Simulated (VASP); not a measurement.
# BaSc (Pm-3m) in VASP: single point with PBE

Aim: the single point of BaSc with PBE.

Program: VASP 6.6.1. These are calculated values, not measurements. Logs are shortened: lines on timing, memory, paths and dates and some standing lists are left out, and cuts for length are marked.

**1. The cell of the first run**

The structure is cubic, space group Pm-3m (No. 221). Conventional cell: a = 4.271 Å, b = 4.271 Å, c = 4.271 Å, α = 90.00°, β = 90.00°, γ = 90.00°. Ba (site symmetry m-3m) has 8 Sc at 3.70 Å and 6 Ba at 4.27 Å within 4.9 Å. Sc (site symmetry m-3m) has 8 Ba at 3.70 Å and 6 Sc at 4.27 Å within 4.9 Å.

**2. Single point, PBE**

INCAR

```
SYSTEM = BaSc
ALGO     = Normal         ! electronic algorithm
EDIFF    = 1E-6           ! SCF threshold, eV
ENCUT    = 500            ! plane-wave cutoff, eV
GGA      = PE             ! functional
GGA_COMPAT= .FALSE.      
ISIF     = 2              ! what is computed and relaxed
ISMEAR   = -1             ! smearing method
LASPH    = .TRUE.         ! aspherical terms in the spheres
LCHARG   = .FALSE.        ! write CHGCAR
LREAL    = .FALSE.        ! projectors in reciprocal space
LWAVE    = .FALSE.        ! write WAVECAR
NBANDS   = 18             ! bands
NELM     = 120            ! most SCF steps
PREC     = Accurate       ! precision mode
SIGMA    = 0.15           ! smearing width, eV
```

KPOINTS

```
k-points
0
G
  10 10 10
  0 0 0
```

POSCAR

```
BaSc
1.0
    4.2712041250      0.0000000000      0.0000000000
    0.0000000000      4.2712041250      0.0000000000
    0.0000000000      0.0000000000      4.2712041250
Ba Sc
1 1
Direct
    0.5000000000      0.5000000000      0.5000000000
    0.0000000000      0.0000000000      0.0000000000
```

Potentials or basis: VASP PAW PBE potentials, release 64 (Ba_sv, Sc_sv).

Launch:

```console
> cat potpaw_PBE.64/Ba_sv/POTCAR potpaw_PBE.64/Sc_sv/POTCAR > POTCAR
> mpirun -np 1 vasp_std > vasp.out
```

OUTCAR:

```text
SYSTEM = BaSc
   EDIFF = 1E-6
   ENCUT = 500
   GGA = PE
   ISIF = 2
   ISMEAR = -1
   LASPH = .TRUE.
   LREAL = .FALSE.
   NELM = 120
   PREC = Accurate

 ion  position               nearest neighbor table
   1  0.500  0.500  0.500-   2 3.70   2 3.70   2 3.70   2 3.70   2 3.70   2 3.70   2 3.70   2 3.70

   2  0.000  0.000  0.000-   1 3.70   1 3.70   1 3.70   1 3.70   1 3.70   1 3.70   1 3.70   1 3.70

  LATTYP: Found a simple cubic cell.
 ALAT       =     4.2712041250

  Lattice vectors:

 A1 = (   4.2712041250,   0.0000000000,   0.0000000000)
 A2 = (   0.0000000000,   4.2712041250,   0.0000000000)
 A3 = (   0.0000000000,   0.0000000000,   4.2712041250)

Analysis of symmetry for initial positions (statically):
=====================================================================
 Subroutine PRICEL returns:
 Original cell was already a primitive cell.

 Routine SETGRP: Setting up the symmetry group for a
 simple cubic supercell.

 Subroutine GETGRP returns: Found 48 space group operations
 (whereof 48 operations were pure point group operations)
 out of a pool of 48 trial point group operations.

The static configuration has the point symmetry O_h .

Analysis of symmetry for dynamics (positions and initial velocities):
=====================================================================
 Subroutine PRICEL returns:
 Original cell was already a primitive cell.

 Routine SETGRP: Setting up the symmetry group for a
 simple cubic supercell.

 Subroutine GETGRP returns: Found 48 space group operations
 (whereof 48 operations were pure point group operations)
 out of a pool of 48 trial point group operations.

The dynamic configuration has the point symmetry O_h .

 Subroutine INISYM returns: Found 48 space group operations
 (whereof 48 operations are pure point group operations),
 and found     1 'primitive' translations

----------------------------------------------------------------------------------------

                                     Primitive cell

  volume of cell :      77.9204

  direct lattice vectors                    reciprocal lattice vectors
     4.271204125  0.000000000  0.000000000     0.234126015  0.000000000  0.000000000
     0.000000000  4.271204125  0.000000000     0.000000000  0.234126015  0.000000000
     0.000000000  0.000000000  4.271204125     0.000000000  0.000000000  0.234126015

  length of vectors
     4.271204125  4.271204125  4.271204125     0.234126015  0.234126015  0.234126015

  position of ions in fractional coordinates (direct lattice)
     0.500000000  0.500000000  0.500000000
     0.000000000  0.000000000  0.000000000

  ion indices of the primitive-cell ions
   primitive index   ion index
                 1           1
                 2           2

----------------------------------------------------------------------------------------

 KPOINTS: k-points

Automatic generation of k-mesh.
 Grid dimensions read from file:
 generate k-points for:   10   10   10

 Generating k-lattice:

  Cartesian coordinates                     Fractional coordinates (reciprocal lattice)
     0.023412601  0.000000000  0.000000000     0.100000000  0.000000000  0.000000000
     0.000000000  0.023412601  0.000000000     0.000000000  0.100000000  0.000000000
     0.000000000  0.000000000  0.023412601     0.000000000  0.000000000  0.100000000

  Length of vectors
     0.023412601  0.023412601  0.023412601

  Shift w.r.t. Gamma in fractional coordinates (k-lattice)
     0.000000000  0.000000000  0.000000000

 Subroutine IBZKPT returns following result:
 ===========================================

 Found     56 irreducible k-points:

 Following reciprocal coordinates:
            Coordinates               Weight
  0.000000  0.000000  0.000000      1.000000
  0.100000  0.000000  0.000000      6.000000
  0.200000  0.000000  0.000000      6.000000
  0.300000  0.000000  0.000000      6.000000
  0.400000  0.000000  0.000000      6.000000
  0.500000  0.000000  0.000000      3.000000
[... 16 lines left out ...]
  0.200000  0.100000  0.100000     24.000000
  0.300000  0.100000  0.100000     24.000000
 [... further k-points ...]
   k-points           NKPTS =     56   k-points in BZ     NKDIM =     56   number of bands    NBANDS=     18
   number of dos      NEDOS =    301   number of ions     NIONS =      2
   total plane-waves  NPLWV =  32768
   dimension x,y,z NGX =    32 NGY =   32 NGZ =   32
   dimension x,y,z NGXF=    64 NGYF=   64 NGZF=   64
   ions per type =               1   1
   NGX,Y,Z   is equivalent  to a cutoff of  12.46, 12.46, 12.46 a.u.
   NGXF,Y,Z  is equivalent  to a cutoff of  24.91, 24.91, 24.91 a.u.
 SYSTEM =  BaSc
   PREC   = accura    normal or accurate (medium, high low for compatibility)
   ISTART =      0    job   : 0-new  1-cont  2-samecut
   ICHARG =      2    charge: 1-file 2-atom 10-const
   ISPIN  =      1    spin polarized calculation?
   LNONCOLLINEAR =      F non collinear calculations
   LSORBIT =      F    spin-orbit coupling
   LASPH  =      T    aspherical Exc in radial PAW
   ENCUT  =  500.0 eV  36.75 Ry    6.06 a.u.   7.79  7.79  7.79*2*pi/ulx,y,z
   NELM   =    120;   NELMIN=  2; NELMDL= -5     # of ELM steps
   EDIFF  = 0.1E-05   stopping-criterion for ELM
   LREAL  =      F    real-space projection
   EDIFFG = 0.1E-04   stopping-criterion for IOM
   NSW    =      0    number of steps for IOM
   IBRION =     -1    ionic relax: 0-MD 1-quasi-New 2-CG
   NFREE  =      0    steps in history (QN), initial steepest desc. (CG)
   ISIF   =      2    stress and relaxation
   ISYM   =      2    0-nonsym 1-usesym 2-fastsym
   POTIM  = 0.5000    time-step for ionic-motion
   TEBEG  =    0.0;   TEEND  =   0.0 temperature during run
   PSTRESS=    0.0 pullay stress
   NELECT =      21.0000    total number of electrons
   NUPDOWN=      -1.0000    fix difference up-down
   EMIN   =  10.00;   EMAX   =-10.00  energy-range for DOS
   EFERMI =   0.00;   METHOD = LEGACY
   ISMEAR =    -1;   SIGMA  =   0.15  broadening in eV -4-tet -1-fermi 0-gaus
   EFERMI_NEDOS =   21; number of points for ismear=-14 and -15
   IALGO  =     38    algorithm
   IMIX   =      4    mixing-type and parameters
     AMIX     =   0.40;   BMIX     =  1.00
     AMIX_MAG =   1.60;   BMIX_MAG =  1.00
  volume/ion in A,a.u.               =      38.96       262.92
  Fermi-wavevector in a.u.,A,eV,Ry     =   1.057461  1.998311 15.214352  1.118223
  Thomas-Fermi vector in A             =   2.192734
   LORBIT       =      0    0 simple, 1 ext, 2 COOP (PROOUT), +10 PAW based schemes
   GGA     = PE    functional components
   LHFCALC =     F    Hartree Fock is set to
   AEXX    =    0.0000 exact exchange contribution
   IVDW    =     0    specifies the selected vdW correction
   LEPSILON=     F    determine dielectric tensor
   LRPA    =     F    only Hartree local field effects (RPA)
 non-spin polarized calculation
  energy-cutoff  :      500.00
  volume of cell :       77.92
 maximum number of plane-waves:      2000
 NGX is ok and might be reduce to    32

 number of electron      21.0000007 magnetization

 Free energy of the ion-electron system (eV)
  ---------------------------------------------------
  ext. energy  EPLUGINS =         0.00000000
  ---------------------------------------------------
  free energy    TOTEN  =        -7.37088978 eV

  energy without entropy =       -7.08298118  energy(sigma->0) =       -7.22693548

 E-fermi :   2.5525     XC(G=0):  -8.6506

 val. band max:        2.5449721167   @ k =   0.4000   0.1000   0.0000
 cond. band min:       2.5572441733   @ k =   0.4000   0.3000   0.2000
 fundamental gap:      0.0122720567
 Fermi energy:         2.5524725202

 k-point     1 :       0.0000    0.0000    0.0000
  band No.  band energies     occupation
      1     -47.8667      2.00000
      2     -26.4723      2.00000
      3     -26.4723      2.00000
      4     -26.4723      2.00000
      5     -25.2501      2.00000
      6     -10.3458      2.00000
[... 10 lines left out ...]
     17       7.7242      0.00000
     18       7.7243      0.00000

 k-point     2 :       0.1000    0.0000    0.0000
  band No.  band energies     occupation
      1     -47.8667      2.00000
      2     -26.4740      2.00000
      3     -26.4722      2.00000
      4     -26.4722      2.00000
      5     -25.2469      2.00000
      6     -10.3921      2.00000
[... 10 lines left out ...]
     17       6.8921      0.00000
     18       6.8921      0.00000

 k-point     3 :       0.2000    0.0000    0.0000
  band No.  band energies     occupation
      1     -47.8666      2.00000
      2     -26.4783      2.00000
      3     -26.4719      2.00000
      4     -26.4719      2.00000
      5     -25.2383      2.00000
      6     -10.5099      2.00000
[... 10 lines left out ...]
     17       6.0773      0.00000
     18       6.0774      0.00000

 k-point     4 :       0.3000    0.0000    0.0000
  band No.  band energies     occupation
      1     -47.8665      2.00000
      2     -26.4835      2.00000
      3     -26.4716      2.00000
      4     -26.4716      2.00000
      5     -25.2277      2.00000
      6     -10.6492      2.00000
[... 10 lines left out ...]
     17       5.4329      0.00000
     18       5.4329      0.00000

 k-point     5 :       0.4000    0.0000    0.0000
  band No.  band energies     occupation
      1     -47.8664      2.00000
      2     -26.4878      2.00000
      3     -26.4714      2.00000
      4     -26.4714      2.00000
      5     -25.2191      2.00000
      6     -10.7574      2.00000
[... 10 lines left out ...]
     17       5.0058      0.00000
     18       5.0058      0.00000

 k-point     6 :       0.5000    0.0000    0.0000
  band No.  band energies     occupation
      1     -47.8663      2.00000
      2     -26.4894      2.00000
      3     -26.4713      2.00000
      4     -26.4713      2.00000
      5     -25.2158      2.00000
      6     -10.7977      2.00000
[... 307 lines left out ...]
 k-point    21 :       0.5000    0.5000    0.0000
  band No.  band energies     occupation
      1     -47.8659      2.00000
      2     -26.4825      2.00000
      3     -26.4825      2.00000
      4     -26.4703      2.00000
      5     -25.1981      2.00000
      6     -10.7099      2.00000
[... 10 lines left out ...]
     17       5.8215      0.00000
     18       7.3774      0.00000

 k-point    22 :       0.1000    0.1000    0.1000
  band No.  band energies     occupation
      1     -47.8666      2.00000
      2     -26.4746      2.00000
      3     -26.4732      2.00000
      4     -26.4732      2.00000
      5     -25.2408      2.00000
      6     -10.3947      2.00000
[... 10 lines left out ...]
     17       5.8173      0.00000
     18       6.8098      0.00000

 k-point    23 :       0.2000    0.1000    0.1000
  band No.  band energies     occupation
      1     -47.8665      2.00000
      2     -26.4779      2.00000
      3     -26.4733      2.00000
      4     -26.4729      2.00000
      5     -25.2329      2.00000
      6     -10.5007      2.00000
[... 10 lines left out ...]
     17       5.5127      0.00000
     18       5.9905      0.00000

 k-point    24 :       0.3000    0.1000    0.1000
  band No.  band energies     occupation
      1     -47.8664      2.00000
      2     -26.4827      2.00000
      3     -26.4729      2.00000
      4     -26.4726      2.00000
      5     -25.2233      2.00000
      6     -10.6365      2.00000
[... 10 lines left out ...]
     17       5.3755      0.00000
     18       5.5355      0.00000

 [... further k-points ...]
[... 5 lines left out ...]
  --------------------------------------------------------------------------------------
  -------------------------------------------------------------------------------------
  Total        0.1003681      0.1003681      0.1003681     -0.0000000     -0.0000000      0.0000000
  in kB        2.0637405      2.0637405      2.0637405     -0.0000000     -0.0000000      0.0000000
  external PRESSURE =       2.0637405 kB  Pullay stress =       0.0000000 kB

 VOLUME and BASIS-vectors are now :
 -----------------------------------------------------------------------------
  energy-cutoff  :      500.00
  volume of cell :       77.92
      direct lattice vectors                 reciprocal lattice vectors
     4.271204125  0.000000000  0.000000000     0.234126015  0.000000000  0.000000000
     0.000000000  4.271204125  0.000000000     0.000000000  0.234126015  0.000000000
     0.000000000  0.000000000  4.271204125     0.000000000  0.000000000  0.234126015

 POSITION                                       TOTAL-FORCE (eV/Angst)
 -----------------------------------------------------------------------------------
      2.13560      2.13560      2.13560         0.000000      0.000000      0.000000
      0.00000      0.00000      0.00000         0.000000      0.000000      0.000000
 -----------------------------------------------------------------------------------
    total drift:                                0.000000      0.000000     -0.000000

  FREE ENERGIE OF THE ION-ELECTRON SYSTEM (eV)
  ---------------------------------------------------
  free  energy   TOTEN  =        -7.3708897778 eV

  energy  without entropy=       -7.0829811785  energy(sigma->0) =       -7.22693548
```

It took 47 s on 1 thread of Intel Xeon 8481C, shared host; peak memory 0.23 GiB.

What came out:

| Quantity | Value |
| --- | --- |
| Free energy | -7.3709 eV |
| Pressure | 0.2 GPa |
| Band gap on the k mesh | zero (an odd number of electrons rules out a gap without spin polarisation) |

Caveat: spin-orbit coupling is left out, which moves the levels of the heavy elements.
